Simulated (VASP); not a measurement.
# Ta6H2C7 in VASP: single point with PBE+D3(BJ)

Aim: the single point of Ta6H2C7 with PBE+D3(BJ).

Program: VASP 6.6.1. These are calculated values, not measurements. Logs are shortened: lines on timing, memory, paths and dates and some standing lists are left out, and cuts for length are marked.

## (1) The cell of the first run

The cell holds a slab with vacuum, 30 atoms: a = 6.286 Å, b = 6.286 Å, c = 27.239 Å, α = 90.00°, β = 90.00°, γ = 120.00°.

## (2) Single point, PBE+D3(BJ)

INCAR

```
SYSTEM = Ta6H2C7
ALGO = Normal
DIPOL = 0.5 0.5 0.451
EDIFF = 1E-6
ENCUT = 520
GGA = PE
GGA_COMPAT = .FALSE.
IDIPOL = 3
ISIF = 2
ISMEAR = 0
IVDW = 12
LASPH = .TRUE.
LCHARG = .FALSE.
LDIPOL = .TRUE.
LREAL = .FALSE.
LWAVE = .FALSE.
NBANDS = 117
NELM = 120
NELMDL = -8
PREC = Accurate
SIGMA = 0.1
```

KPOINTS

```
k-points
0
G
  4 4 1
  0 0 0
```

POSCAR

```
Ta6H2C7
1.0
    6.2855222138      0.0000000000      0.0000000000
   -3.1427611069      5.4434219132      0.0000000000
    0.0000000000      0.0000000000     27.2392342461
C Ta H
14 12 4
Direct
    0.1666666667      0.3333333333      0.2936940124
    0.1666666667      0.8333333333      0.2936940124
    0.6666666667      0.3333333333      0.2936940124
    0.6666666667      0.8333333333      0.2936940124
    0.5000000000      0.5000000000      0.3878983382
    0.5000000000      0.0000000000      0.3878983382
    0.0000000000      0.5000000000      0.3878983382
    0.0000000000      0.0000000000      0.3878983382
    0.8345331135      0.6676939364      0.4835024657
    0.8328663538      0.1670953901      0.4838754706
    0.3327325494      0.6672622848      0.4852724659
    0.3323043116      0.1654295081      0.4834968115
    0.5026704259      0.2608885345      0.5963014043
    0.7388176514      0.4972200386      0.5963033360
    0.3333333333      0.1666666667      0.3407961753
    0.3333333333      0.6666666667      0.3407961753
    0.8333333333      0.1666666667      0.3407961753
    0.8333333333      0.6666666667      0.3407961753
    0.6668904217      0.3331189696      0.4358289231
    0.6656303114      0.8339608510      0.4361469127
    0.1660242759      0.3343538380      0.4361513850
    0.1672813797      0.8326975363      0.4360052942
   -0.0039863399      0.4993911873      0.5273616402
   -0.0021692010      0.0022009763      0.5264202571
    0.5081858204      0.4917066613      0.5288956465
    0.5005650972      0.0038652161      0.5273505313
    0.5356630606      0.0967763133      0.6011029141
    0.3663107864      0.2331634090      0.6243055288
    0.7664823111      0.6334560382      0.6243301303
    0.9030902514      0.4644983547      0.6011208360
```

Potentials or basis: VASP PAW PBE potentials, release 64 (C, Ta_pv, H).

Run with:

```bash
$ cat potpaw_PBE.64/C/POTCAR potpaw_PBE.64/Ta_pv/POTCAR potpaw_PBE.64/H/POTCAR > POTCAR
$ mpirun -np 1 vasp_std > vasp.out
```

OUTCAR:

```text
SYSTEM = Ta6H2C7
   EDIFF = 1E-6
   ENCUT = 520
   GGA = PE
   ISIF = 2
   ISMEAR = 0
   IVDW = 12
   LASPH = .TRUE.
   LREAL = .FALSE.
   NELM = 120
   NELMDL = -8
   PREC = Accurate
 IVDW          = 12

 ion  position               nearest neighbor table
   1  0.167  0.333  0.294-  15 2.22  16 2.22  17 2.22
   2  0.167  0.833  0.294-  16 2.22  15 2.22  18 2.22
   3  0.667  0.333  0.294-  17 2.22  18 2.22  15 2.22
   4  0.667  0.833  0.294-  18 2.22  17 2.22  16 2.22
   5  0.500  0.500  0.388-  15 2.22  18 2.22  16 2.22  19 2.24  20 2.24  21 2.24
   6  0.500  0.000  0.388-  16 2.22  17 2.22  15 2.22  20 2.23  19 2.23  22 2.24
   7  0.000  0.500  0.388-  17 2.22  16 2.22  18 2.22  21 2.23  19 2.23  22 2.24
   8  0.000  0.000  0.388-  18 2.22  15 2.22  17 2.22  22 2.24  20 2.25  21 2.25
   9  0.835  0.668  0.484-  23 2.16  24 2.16  25 2.17  22 2.23  20 2.23  19 2.24
  10  0.833  0.167  0.484-  24 2.14  26 2.16  23 2.16  20 2.23  21 2.23  19 2.23
  11  0.333  0.667  0.485-  26 2.16  23 2.16  22 2.25  25 2.25  21 2.25  20 2.25
  12  0.332  0.165  0.483-  26 2.16  24 2.16  25 2.17  22 2.23  21 2.23  19 2.24
  13  0.503  0.261  0.596-  28 1.09  27 1.16  14 1.48  25 2.33  26 2.47
  14  0.739  0.497  0.596-  29 1.09  30 1.16  13 1.48  25 2.33  23 2.47
  15  0.333  0.167  0.341-   1 2.22   5 2.22   8 2.22   2 2.22   3 2.22   6 2.22  16 3.14  18 3.14
                            16 3.14  18 3.14  17 3.14  17 3.14  19 3.16  22 3.17  21 3.17
  16  0.333  0.667  0.341-   2 2.22   6 2.22   7 2.22   1 2.22   4 2.22   5 2.22  15 3.14  17 3.14
                            15 3.14  17 3.14  18 3.14  18 3.14  22 3.16  20 3.17  21 3.17
  17  0.833  0.167  0.341-   3 2.22   7 2.22   6 2.22   4 2.22   1 2.22   8 2.22  16 3.14  18 3.14
                            18 3.14  16 3.14  15 3.14  15 3.14  19 3.16  20 3.17  21 3.17
  18  0.833  0.667  0.341-   4 2.22   8 2.22   5 2.22   3 2.22   2 2.22   7 2.22  15 3.14  17 3.14
                            17 3.14  15 3.14  16 3.14  16 3.14  19 3.16  22 3.17  20 3.17
  19  0.667  0.333  0.436-  10 2.23   7 2.23   6 2.23  12 2.24   9 2.24   5 2.24  25 3.07  23 3.07
                            26 3.07  21 3.13  20 3.13  22 3.14  22 3.14  20 3.15  21 3.15  17 3.16
  20  0.666  0.834  0.436-  10 2.23   6 2.23   9 2.23   5 2.24   8 2.25  11 2.25  24 3.05  26 3.08
                            22 3.13  19 3.13  25 3.14  21 3.14  21 3.15  19 3.15  22 3.16  16 3.17
  21  0.166  0.334  0.436-  10 2.23   7 2.23  12 2.23   5 2.24   8 2.25  11 2.25  24 3.05  23 3.08
                            22 3.13  19 3.13  25 3.14  20 3.14  20 3.15  19 3.15  22 3.16  16 3.17
  22  0.167  0.833  0.436-  12 2.23   9 2.23   7 2.24   6 2.24   8 2.24  11 2.25  24 3.08  26 3.08
                            23 3.08  21 3.13  20 3.13  19 3.14  19 3.14  20 3.16  21 3.16  16 3.16
  23  0.996  0.499  0.527-  30 2.07   9 2.16  11 2.16  10 2.16  14 2.47  25 3.04  19 3.07  22 3.08
                            21 3.08  26 3.11  24 3.13  24 3.15  26 3.17  25 3.24
  24  0.998  0.002  0.526-  10 2.14  12 2.16   9 2.16  21 3.05  20 3.05  22 3.08  26 3.13  23 3.13
                            25 3.15  25 3.15  23 3.15  26 3.15
  25  0.508  0.492  0.529-  12 2.17   9 2.17  11 2.25  14 2.33  13 2.33  23 3.04  26 3.04  19 3.07
                            21 3.14  20 3.14  24 3.15  24 3.15  26 3.24  23 3.24
  26  0.501  0.004  0.527-  27 2.07  12 2.16  11 2.16  10 2.16  13 2.47  25 3.04  19 3.07  22 3.08
                            20 3.08  23 3.11  24 3.13  24 3.15  23 3.17  25 3.24
  27  0.536  0.097  0.601-  13 1.16  26 2.07
  28  0.366  0.233  0.624-  13 1.09
  29  0.766  0.633  0.624-  14 1.09
  30  0.903  0.464  0.601-  14 1.16  23 2.07

  LATTYP: Found a hexagonal cell.
 ALAT       =     6.2855222138
 C/A-ratio  =     4.3336469619

  Lattice vectors:

 A1 = (   6.2855222138,   0.0000000000,   0.0000000000)
 A2 = (  -3.1427611069,   5.4434219132,   0.0000000000)
 A3 = (   0.0000000000,   0.0000000000,  27.2392342461)

Analysis of symmetry for initial positions (statically):
=====================================================================
 Subroutine PRICEL returns:
 Original cell was already a primitive cell.

 Routine SETGRP: Setting up the symmetry group for a
 hexagonal supercell.

 Subroutine GETGRP returns: Found  1 space group operations
 (whereof  1 operations were pure point group operations)
 out of a pool of 24 trial point group operations.

The static configuration has the point symmetry C_1 .

Analysis of symmetry for dynamics (positions and initial velocities):
=====================================================================
 Subroutine PRICEL returns:
 Original cell was already a primitive cell.

 Routine SETGRP: Setting up the symmetry group for a
 hexagonal supercell.

 Subroutine GETGRP returns: Found  1 space group operations
 (whereof  1 operations were pure point group operations)
 out of a pool of 24 trial point group operations.

The dynamic configuration has the point symmetry C_1 .

 Subroutine INISYM returns: Found  1 space group operations
 (whereof  1 operations are pure point group operations),
 and found     1 'primitive' translations

[... 113 lines left out ...]
  0.500000  0.500000  0.000000      1.000000
  0.250000  0.250000  0.000000      2.000000
 -0.250000  0.500000  0.000000      2.000000
  0.500000  0.250000  0.000000      2.000000
   k-points           NKPTS =     10   k-points in BZ     NKDIM =     10   number of bands    NBANDS=    117
   number of dos      NEDOS =    301   number of ions     NIONS =     30
   total plane-waves  NPLWV = 483840
   dimension x,y,z NGX =    48 NGY =   48 NGZ =  210
   dimension x,y,z NGXF=    96 NGYF=   96 NGZF=  420
   ions per type =              14  12   4
   NGX,Y,Z   is equivalent  to a cutoff of  12.70, 12.70, 12.82 a.u.
   NGXF,Y,Z  is equivalent  to a cutoff of  25.39, 25.39, 25.63 a.u.
 SYSTEM =  Ta6H2C7
   PREC   = accura    normal or accurate (medium, high low for compatibility)
   ISTART =      0    job   : 0-new  1-cont  2-samecut
   ICHARG =      2    charge: 1-file 2-atom 10-const
   ISPIN  =      1    spin polarized calculation?
   LNONCOLLINEAR =      F non collinear calculations
   LSORBIT =      F    spin-orbit coupling
   LASPH  =      T    aspherical Exc in radial PAW
   ENCUT  =  520.0 eV  38.22 Ry    6.18 a.u.  11.69 11.69 50.65*2*pi/ulx,y,z
   NELM   =    120;   NELMIN=  2; NELMDL= -8     # of ELM steps
   EDIFF  = 0.1E-05   stopping-criterion for ELM
   LREAL  =      F    real-space projection
   EDIFFG = 0.1E-04   stopping-criterion for IOM
   NSW    =      0    number of steps for IOM
   IBRION =     -1    ionic relax: 0-MD 1-quasi-New 2-CG
   NFREE  =      0    steps in history (QN), initial steepest desc. (CG)
   ISIF   =      2    stress and relaxation
   ISYM   =      2    0-nonsym 1-usesym 2-fastsym
   POTIM  = 0.5000    time-step for ionic-motion
   TEBEG  =    0.0;   TEEND  =   0.0 temperature during run
   PSTRESS=    0.0 pullay stress
   NELECT =     192.0000    total number of electrons
   NUPDOWN=      -1.0000    fix difference up-down
   EMIN   =  10.00;   EMAX   =-10.00  energy-range for DOS
   EFERMI =   0.00;   METHOD = LEGACY
   ISMEAR =     0;   SIGMA  =   0.10  broadening in eV -4-tet -1-fermi 0-gaus
   EFERMI_NEDOS =   21; number of points for ismear=-14 and -15
   IALGO  =     38    algorithm
   IMIX   =      4    mixing-type and parameters
     AMIX     =   0.40;   BMIX     =  1.00
     AMIX_MAG =   1.60;   BMIX_MAG =  1.00
  volume/ion in A,a.u.               =      31.07       209.64
  Fermi-wavevector in a.u.,A,eV,Ry     =   0.966880  1.827138 12.719496  0.934857
  Thomas-Fermi vector in A             =   2.096719
   LORBIT       =      0    0 simple, 1 ext, 2 COOP (PROOUT), +10 PAW based schemes
   GGA     = PE    functional components
   LHFCALC =     F    Hartree Fock is set to
   AEXX    =    0.0000 exact exchange contribution
   IVDW    =    12    specifies the selected vdW correction
   LEPSILON=     F    determine dielectric tensor
   LRPA    =     F    only Hartree local field effects (RPA)
 non-spin polarized calculation
 Gauss-broadening in eV      SIGMA  =   0.10
  energy-cutoff  :      520.00
  volume of cell :      931.98
 maximum number of plane-waves:     25116
 NGX is ok and might be reduce to    48

 dipolmoment           0.000000      0.000000      0.013392 electrons x Angstroem

 number of electron     191.9999996 magnetization

 dipolmoment           0.000000      0.000000     -0.589206 electrons x Angstroem

 Free energy of the ion-electron system (eV)
  ---------------------------------------------------
  ext. energy  EPLUGINS =         0.00000000
  ---------------------------------------------------
  free energy    TOTEN  =      -280.57674814 eV

  energy without entropy =     -280.49745628  energy(sigma->0) =     -280.53710221

 E-fermi :  -1.1873     XC(G=0):  -4.8599

 val. band max:       -1.2131335170   @ k =   0.2500   0.2500   0.0000
 cond. band min:      -1.1238125223   @ k =  -0.2500   0.2500   0.0000
 fundamental gap:      0.0893209947
 Fermi energy:        -1.1872970262

 k-point     1 :       0.0000    0.0000    0.0000
  band No.  band energies     occupation
      1     -36.6620      2.00000
      2     -36.6389      2.00000
      3     -36.6099      2.00000
      4     -36.5371      2.00000
      5     -36.4154      2.00000
      6     -36.4007      2.00000
[... 1099 lines left out ...]
    107       0.9115      0.00000
    108       1.0289      0.00000
 [bands above 108 left out]

------------------------ aborting loop because EDIFF is reached ----------------------------------------

 vacuum level on the upper side and lower side of the slab       (xc-potential included)        -1.640         1.417

 Edisp (eV)   -8.44278

 E8    (eV) :    -3.9987

  FORCE on cell =-STRESS in cart. coord.  units (eV):
  Direction    XX          YY          ZZ          XY          YZ          ZX
  --------------------------------------------------------------------------------------
  -------------------------------------------------------------------------------------
  Total     -15.46472   -14.64854    -9.55674     0.70004     0.02428    -0.02186
  in kB     -26.58546   -25.18238   -16.42903     1.20344     0.04173    -0.03758
  external pressure =      -22.73 kB  Pullay stress =        0.00 kB

 VOLUME and BASIS-vectors are now :
 -----------------------------------------------------------------------------
  energy-cutoff  :      520.00
  volume of cell :      931.98
      direct lattice vectors                 reciprocal lattice vectors
     6.285522214  0.000000000  0.000000000     0.159095771  0.091853986  0.000000000
    -3.142761107  5.443421913  0.000000000     0.000000000  0.183707972  0.000000000
     0.000000000  0.000000000 27.239234246     0.000000000  0.000000000  0.036711752

 POSITION                                       TOTAL-FORCE (eV/Angst)
 -----------------------------------------------------------------------------------
      0.00000      1.81447      8.00000         0.002816     -0.014957      2.738689
     -1.57138      4.53618      8.00000         0.009939     -0.005766      2.760065
      3.14276      1.81447      8.00000         0.038430     -0.022275      2.699189
      1.57138      4.53618      8.00000         0.014324      0.004987      2.738671
      1.57138      2.72171     10.56605        -0.015185      0.008083      0.791652
      3.14276      0.00000     10.56605         0.010955     -0.007033      0.709681
[... 22 lines left out ...]
      2.82694      3.44817     17.00627        -0.007063      0.016421      0.010493
      4.21659      2.52846     16.37407         0.020252     -0.003192      0.003157
 -----------------------------------------------------------------------------------
    total drift:                               -0.000714      0.000417     -0.000934

  FREE ENERGIE OF THE ION-ELECTRON SYSTEM (eV)
  ---------------------------------------------------
  free  energy   TOTEN  =      -289.0195246894 eV

  energy  without entropy=     -288.9402328217  energy(sigma->0) =     -288.97987876

 vacuum level on the upper side and lower side of the slab         2.394         5.509
```

Run time: 80 min. Hardware: 1 thread of Oxide Virtual Turin-like, shared host; peak memory 1.3 GiB.

What came out:

```yaml
Free_energy: -289.0195 eV
Largest_force: 3.562 eV/Å
Band_gap_on_the_k_mesh: zero (bands 96 and 97 overlap by 0.16 eV)
Dispersion_energy_per_atom: -0.281 eV
```

Forces on the atoms (eV/Å):
```
C    0.003 -0.015  2.739
C    0.010 -0.006  2.760
C    0.038 -0.022  2.699
C    0.014  0.005  2.739
C   -0.015  0.008  0.792
C    0.011 -0.007  0.710
C    0.012 -0.007  0.710
C    0.043 -0.025  0.708
C    0.000  0.000  0.006
C    0.001  0.001  0.010
C    0.000 -0.005  0.009
C   -0.001 -0.001  0.006
C   -0.016 -0.013  0.005
C    0.010  0.018  0.008
Ta  -0.096  0.010 -3.462
Ta   0.042 -0.024 -3.531
Ta  -0.005  0.003 -3.562
Ta  -0.057  0.078 -3.463
Ta  -0.001  0.000 -0.002
Ta  -0.001 -0.002 -0.001
Ta   0.000  0.004 -0.003
Ta   0.002 -0.001 -0.005
Ta   0.009  0.002  0.021
Ta  -0.002 -0.001  0.036
Ta  -0.011  0.009  0.015
Ta   0.002 -0.002  0.026
H    0.010 -0.015  0.006
H   -0.015 -0.005  0.011
H   -0.007  0.016  0.010
H    0.020 -0.003  0.003
```

Levels at points of the mesh, in eV from the Fermi level:
| k point | band 95 | band 96 | band 97 | band 98 | band 99 | band 100 |
| --- | --- | --- | --- | --- | --- | --- |
| (0.00, 0.00, 0.00) | -0.06 | -0.03 | 0.23 | 0.26 | 0.74 | 1.00 |
| (0.50, 0.00, 0.00) | -0.39 | -0.26 | -0.08 | 0.14 | 0.64 | 0.88 |
| (0.00, 0.50, 0.00) | -0.39 | -0.26 | -0.08 | 0.14 | 0.64 | 0.88 |
| (0.50, 0.50, 0.00) | -0.28 | -0.23 | -0.07 | 0.24 | 0.62 | 1.00 |

Caveat: spin-orbit coupling is left out, which moves the levels of the heavy elements.

The gap in the log of VASP goes by the Fermi energy; the results here count the filled bands.